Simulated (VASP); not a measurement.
# Cu4Mo: single point with PBE

The system is Cu4Mo.

```
CELL_PARAMETERS angstrom
4.13496 0.00000 0.00000
-2.06748 3.58098 0.00000
0.00000 0.00000 4.82109
ATOMIC_POSITIONS crystal
Cu 0.33333 0.66667 0.33321
Cu 0.66667 0.33333 0.66679
Cu 0.33333 0.66667 0.84302
Cu 0.66667 0.33333 0.15698
Mo 0.00000 0.00000 0.50000
```

The cell was generated, and may not be a known phase.

- Program: VASP 6.6.1
- Task: single point
- Functional: PBE
- Potentials or basis: VASP PAW PBE potentials, release 64 (Cu, Mo_sv)
- Cutoff: 520 eV
- k mesh: 12 × 12 × 8
- Occupations: gaussian, width 0.1 eV
- Spin: collinear spin
- Starting moments: [0.0, 0.0, 0.0, 0.0, 0.55] μB

```json
{
 "Pressure": "0.4 GPa",
 "Largest force": "0.005 eV/Å",
 "Net moment": "0.69 μB per cell",
 "Site moments": "Cu +0.02; Mo +0.58 μB",
 "Valence electrons inside the program's atomic spheres": "Cu 10.11, 9.94 (each value once); Mo 12.27"
}
```

Forces in eV/Å, atoms in the order of the input:
```
Cu   0.000  0.000 -0.005
Cu   0.000  0.000  0.005
Cu   0.000  0.000  0.003
Cu   0.000  0.000 -0.003
Mo   0.000  0.000  0.000
```

Levels at points of the mesh, in eV from the Fermi level:
Spin up:
```tsv
k point	band 25	band 26	band 27	band 28	band 29	band 30	band 31	band 32	band 33	band 34
(0.00, 0.00, 0.00)	-1.98	-1.13	-0.99	-0.99	0.32	0.32	0.79	2.04	5.55	6.46
(0.50, 0.00, 0.00)	-1.84	-1.76	-1.01	-0.32	-0.25	0.45	0.55	0.69	0.94	3.93
(0.00, 0.00, 0.50)	-2.16	-2.16	-0.47	-0.47	-0.30	0.39	0.39	5.55	5.55	5.78
(0.50, 0.00, 0.50)	-1.98	-1.71	-1.69	-1.13	-0.88	0.00	0.48	1.16	1.79	3.12
```
Spin down:
```csv
k point,band 27,band 28,band 29,band 30,band 31,band 32
"(0.00, 0.00, 0.00)",-0.85,-0.85,0.66,0.66,0.85,2.53
"(0.50, 0.00, 0.00)",-0.78,0.01,0.04,0.69,0.70,0.93
"(0.00, 0.00, 0.50)",-0.31,-0.31,0.40,0.71,0.71,5.52
"(0.50, 0.00, 0.50)",-1.65,-1.09,-0.64,0.73,0.74,1.36
```

Run time: 5.9 min on 4 MPI ranks on Oxide Virtual Turin-like Processor (shared host), peak memory 0.59 GiB a rank.

Caveat: a moment this small can come from the mesh or the smearing.
